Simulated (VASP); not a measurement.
A run of VASP 6.6.1 is set up as follows.

Contents of INCAR:

```
ALGO = Normal
EDIFF = 1E-6
EDIFFG = -0.01
ENCUT = 600
GGA = PE
IBRION = 2
ISIF = 3
ISMEAR = 0
LASPH = True
LCHARG = False
LREAL = Auto
LWAVE = False
NELM = 80
NSW = 100
PREC = Accurate
SIGMA = 0.02
```

File KPOINTS:

```
k-points
0
Gamma
  6 4 4
```

Contents of POSCAR:

```
BeH2
1.0
    4.5095217542      0.0000000000      0.0000000000
    0.0000000000      6.3331641323      0.0000000000
    0.0000000000      0.0000000000      7.0108458513
Be H
6 12
Direct
    0.7500000000      0.2855334135      0.1002741110
    0.2500000000      0.7144665865      0.8997258890
    0.2500000000      0.2855334135      0.8997258890
    0.7500000000      0.7144665865      0.1002741110
    0.2500000000      0.0000000000      0.6195990099
    0.7500000000      0.0000000000      0.3804009901
    0.0000000000      0.2074423188      0.0000000000
    0.5000000000      0.2074423188      0.0000000000
    0.7500000000      0.5000000000      0.1555501928
    0.7500000000      0.1982314202      0.2865920448
    0.2500000000      0.5000000000      0.8444498072
    0.5000000000      0.7925576812      0.0000000000
    0.0000000000      0.7925576812      0.0000000000
    0.2500000000      0.8017685798      0.7134079552
    0.2500000000      0.1982314202      0.7134079552
    0.7500000000      0.8017685798      0.2865920448
    0.5000000000      0.0000000000      0.5000000000
    0.0000000000      0.0000000000      0.5000000000
```

Potentials or basis: VASP PAW PBE potentials, release 64 (Be, H).

Run with:

```bash
$ cat potpaw_PBE.64/Be/POTCAR potpaw_PBE.64/H/POTCAR > POTCAR
$ mpirun -np 1 vasp_std > vasp.out
```

Problem. What does it give for the band gap on the k mesh?

Solution. 5.81 eV (least direct gap 5.89 eV).

Forces in eV/Å, atoms in the order of the input:
```
Be   0.000  0.004 -0.007
Be   0.000 -0.004  0.007
Be   0.000  0.004  0.007
Be   0.000 -0.004 -0.007
Be   0.000  0.000 -0.002
Be   0.000  0.000  0.002
H    0.000 -0.006  0.000
H    0.000 -0.006  0.000
H    0.000  0.000 -0.001
H    0.000 -0.001  0.004
H    0.000  0.000  0.001
H    0.000  0.006  0.000
H    0.000  0.006  0.000
H    0.000  0.001 -0.004
H    0.000 -0.001 -0.004
H    0.000  0.001  0.004
H    0.000  0.000  0.000
H    0.000  0.000  0.000
```

Caveat: the relaxation stopped at its first step, so nothing moved. A k mesh can miss the band edges.

Time and hardware: the PBE cell relaxation behind this (18 atoms in its input) took 5.3 min (wall time) on one MPI rank of virtual AMD Turin. The host was shared, so the time is rough.
